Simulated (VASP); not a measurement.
# P (I4_1/amd) in VASP: further runs, part 2 of 2

VASP 6.6.1. The steps go on from the part before.

**4. Single point, PBE**

This run uses another cell than the first one, of 9.03 Å³/atom.

Input file INCAR:

```
SYSTEM = P
ALGO = Normal
EDIFF = 1E-6
ENCUT = 520
GGA = PE
ISIF = 2
ISMEAR = -1
LASPH = .True.
LCHARG = .False.
LREAL = .False.
LWAVE = .False.
NBANDS = 12
NELM = 100
PREC = Accurate
SIGMA = 0.08
```

Input file KPOINTS:

```
k-points
0
Gamma
  19 19 19
  0 0 0
```

Input file POSCAR:

```
P
1.0
   -2.0431175991      2.0431175991      1.0813427296
    2.0431175991     -2.0431175991      1.0813427296
    2.0431175991      2.0431175991     -1.0813427296
P
2
Direct
   -0.3750000000     -0.1250000000     -0.2500000000
    0.3750000000      0.1250000000      0.2500000000
```

Potentials or basis: VASP PAW PBE potentials, release 64 (P).

Run with:

```sh
> cat potpaw_PBE.64/P/POTCAR > POTCAR
> mpirun -np 1 vasp_std > vasp.out
```

OUTCAR:

```text
SYSTEM = P
   EDIFF = 1E-6
   ENCUT = 520
   GGA = PE
   ISIF = 2
   ISMEAR = -1
   LASPH = .True.
   LREAL = .False.
   NELM = 100
   PREC = Accurate

 ion  position               nearest neighbor table
   1  0.625  0.875  0.750-   2 2.11   2 2.11   2 2.11   2 2.11   2 2.61   2 2.61   2 2.61   2 2.61

   2  0.375  0.125  0.250-   1 2.11   1 2.11   1 2.11   1 2.11   1 2.61   1 2.61   1 2.61   1 2.61

  LATTYP: Found a body centered tetragonal cell.
 ALAT       =     4.0862351982
 C/A-ratio  =     0.5292611302

  Lattice vectors:

 A1 = (  -2.0431175991,   2.0431175991,   1.0813427296)
 A2 = (   2.0431175991,  -2.0431175991,   1.0813427296)
 A3 = (   2.0431175991,   2.0431175991,  -1.0813427296)

Analysis of symmetry for initial positions (statically):
=====================================================================
 Subroutine PRICEL returns:
 Original cell was already a primitive cell.

 Routine SETGRP: Setting up the symmetry group for a
 body centered tetragonal supercell.

 Subroutine GETGRP returns: Found 16 space group operations
 (whereof  4 operations were pure point group operations)
 out of a pool of 16 trial point group operations.

The static configuration has the point symmetry C_2h.
 The point group associated with its full space group is D_4h.

Analysis of symmetry for dynamics (positions and initial velocities):
=====================================================================
 Subroutine PRICEL returns:
 Original cell was already a primitive cell.

 Routine SETGRP: Setting up the symmetry group for a
 body centered tetragonal supercell.

 Subroutine GETGRP returns: Found 16 space group operations
 (whereof  4 operations were pure point group operations)
 out of a pool of 16 trial point group operations.

The dynamic configuration has the point symmetry C_2h.
 The point group associated with its full space group is D_4h.

 Subroutine INISYM returns: Found 16 space group operations
 (whereof  4 operations are pure point group operations),
 and found     1 'primitive' translations

[... 115 lines left out ...]
  volume/ion in A,a.u.               =       9.03        60.92
  Fermi-wavevector in a.u.,A,eV,Ry     =   1.344430  2.540604 24.592415  1.807492
  Thomas-Fermi vector in A             =   2.472424
   LORBIT       =      0    0 simple, 1 ext, 2 COOP (PROOUT), +10 PAW based schemes
   GGA     = PE    functional components
[... 5 lines left out ...]
 non-spin polarized calculation
  energy-cutoff  :      520.00
  volume of cell :       18.06
 maximum number of plane-waves:       504
   NGX = 11   NGY = 11   NGZ = 11

 number of electron      10.0000001 magnetization

 Free energy of the ion-electron system (eV)
  ---------------------------------------------------
  ext. energy  EPLUGINS =         0.00000000
  ---------------------------------------------------
  free energy    TOTEN  =        -7.04304305 eV

  energy without entropy =       -7.02983201  energy(sigma->0) =       -7.03643753

 E-fermi :  18.0786     XC(G=0): -13.5808

 val. band max:       18.0736328393   @ k =   0.1579   0.1053   0.1053
 cond. band min:      18.0890357337   @ k =  -0.0526   0.1579   0.0526
 fundamental gap:      0.0154028945
 Fermi energy:        18.0785894784

 k-point     1 :       0.0000    0.0000    0.0000
  band No.  band energies     occupation
      1      -4.4529      2.00000
      2      10.5281      2.00000
      3      10.5281      2.00000
      4      12.0522      2.00000
      5      15.6691      2.00000
      6      24.3662      0.00000
      7      26.7388      0.00000
      8      26.7388      0.00000
      9      27.5206      0.00000
     10      29.3466      0.00000
     11      30.3596      0.00000
     12      34.2661      0.00000
[... 331 lines left out ...]
 k-point    24 :      -0.2632    0.0526   -0.0000
  band No.  band energies     occupation
      1      -2.4994      2.00000
      2       8.4283      2.00000
      3      10.2604      2.00000
      4      15.7791      2.00000
      5      19.0248      0.00001
      6      19.4969      0.00000
      7      20.2632      0.00000
      8      23.2066      0.00000
      9      24.0986      0.00000
     10      26.2432      0.00000
     11      29.1007      0.00000
     12      32.4424      0.00000

 [... further k-points ...]
[... 5 lines left out ...]
  --------------------------------------------------------------------------------------
  -------------------------------------------------------------------------------------
  Total       13.3269533     13.3269533     13.3050893     -0.0000000     -0.0000000      0.0000000
  in kB     1182.5822941   1182.5822941   1180.6421658     -0.0000000     -0.0000000      0.0000000
  external PRESSURE =    1181.9355847 kB  Pullay stress =       0.0000000 kB

 VOLUME and BASIS-vectors are now :
 -----------------------------------------------------------------------------
  energy-cutoff  :      520.00
  volume of cell :       18.06
      direct lattice vectors                 reciprocal lattice vectors
    -2.043117599  2.043117599  1.081342730     0.000000000  0.244724043  0.462388091
     2.043117599 -2.043117599  1.081342730     0.244724043  0.000000000  0.462388091
     2.043117599  2.043117599 -1.081342730     0.244724043  0.244724043  0.000000000

 POSITION                                       TOTAL-FORCE (eV/Angst)
 -----------------------------------------------------------------------------------
      2.04312      1.02156      0.81101        -0.000000      0.000000     -0.000000
      0.00000      1.02156      0.27034         0.000000     -0.000000      0.000000
 -----------------------------------------------------------------------------------
    total drift:                                0.000000      0.000000      0.000000

  FREE ENERGIE OF THE ION-ELECTRON SYSTEM (eV)
  ---------------------------------------------------
  free  energy   TOTEN  =        -7.0430430524 eV

  energy  without entropy=       -7.0298320094  energy(sigma->0) =       -7.03643753
```

stdout:

```text
POSCAR found type information on POSCAR P
 POSCAR found :  1 types and       2 ions
 scaLAPACK will be used
 LDA part: xc-table for (Slater+PW92), standard interpolation
 POSCAR, INCAR and KPOINTS ok, starting setup
 FFT: planning ... GRIDC
 FFT: planning ... GRID_SOFT
 FFT: planning ... GRID
 WAVECAR not read
 entering main loop
```

Run time: 87 s. Hardware: 1 thread of Oxide Virtual Turin-like, shared host; peak memory 0.17 GiB.

Results:

| Item | Value |
| --- | --- |
| Free energy | -7.0430 eV |
| Pressure | 118.2 GPa |
| Band gap on the k mesh | zero (bands 5 and 6 overlap by 8.09 eV) |

Stress tensor (GPa, compression positive):
```
118.26   0.00   0.00
  0.00 118.26   0.00
  0.00   0.00 118.06
```

Caveat: the cell stands under pressure.

**5. Single point, PBE**

This run uses another cell than the first one, of 9.03 Å³/atom.

Input file INCAR:

```
SYSTEM = P
PREC     = Accurate       ! precision mode
ENCUT    = 520            ! plane-wave cutoff, eV
EDIFF    = 1E-6           ! SCF threshold, eV
ISMEAR   = -1             ! smearing method
SIGMA    = 0.08           ! smearing width, eV
LREAL    = .FALSE.        ! projectors in reciprocal space
LASPH    = .TRUE.         ! aspherical terms in the spheres
NELM     = 80             ! most SCF steps
ALGO     = Normal         ! electronic algorithm
ISIF     = 2              ! what is computed and relaxed
LWAVE    = .FALSE.        ! write WAVECAR
LCHARG   = .TRUE.         ! write CHGCAR
GGA      = PE             ! functional
LELF     = .TRUE.         ! ELF
LVHAR    = .TRUE.       
NBANDS   = 12             ! bands
```

Input file KPOINTS:

```
Automatic mesh
0
G
  19 19 19
  0 0 0
```

Input file POSCAR:

```
P
1.0
   -2.0432721054      2.0432721054      1.0814141124
    2.0432721054     -2.0432721054      1.0814141124
    2.0432721054      2.0432721054     -1.0814141124
P
2
Direct
   -0.3750000000     -0.1250000000     -0.2500000000
    0.3750000000      0.1250000000      0.2500000000
```

Run with:

```sh
> cat potpaw_PBE.64/P/POTCAR > POTCAR
> mpirun -np 1 vasp_std > vasp.out
```

It took 1.9 min on 1 thread of Oxide Virtual Turin-like, shared host; peak memory 0.17 GiB.

Results (log left out):

| Item | Value |
| --- | --- |
| Free energy | -7.0459 eV |
| Pressure | 118.1 GPa |
| Band gap on the k mesh | zero (bands 5 and 6 overlap by 8.09 eV) |

Stress tensor (GPa, compression positive):
```
118.14   0.00   0.00
  0.00 118.14   0.00
  0.00   0.00 117.96
```

Levels at points of the mesh, in eV from the Fermi level:
```tsv
k point	band 1	band 2	band 3	band 4	band 5	band 6	band 7	band 8	band 9	band 10
(0.00, 0.00, 0.00)	-22.53	-7.55	-7.55	-6.03	-2.41	6.29	8.66	8.66	9.44	11.27
```

Caveat: the cell stands under pressure.

**6. Summary**

| task | cell | cutoff (eV) | gap on the mesh (eV) | pressure (GPa) |
| --- | --- | --- | --- | --- |
| relaxation of cell and atoms | relaxed to 120 GPa from a = 3.056 Å, angles 97.5, 97.5, 137.5°, 2 atoms | 600 | none | 120.0 |
| relaxation of cell and atoms | relaxed to 120 GPa from a = 3.085 Å, angles 97.1, 97.1, 139.0°, 2 atoms | 600 | none | 120.0 |
| single point | a = 3.085 Å, angles 97.1, 97.1, 139.0°, 2 atoms | 520 | none | 118.1 |

Alike in all rows: level PBE; potentials or basis VASP PAW PBE potentials, release 64 (P); no spin polarisation; k mesh 19 × 19 × 19; smearing fermi-dirac 0.08 eV.

Caveats: the cell is relaxed towards a set pressure, so the run minimises the enthalpy, not the energy (at least some runs); the cell stands under pressure (at least some runs).

Absolute energies hang on the potentials; compare differences alone.
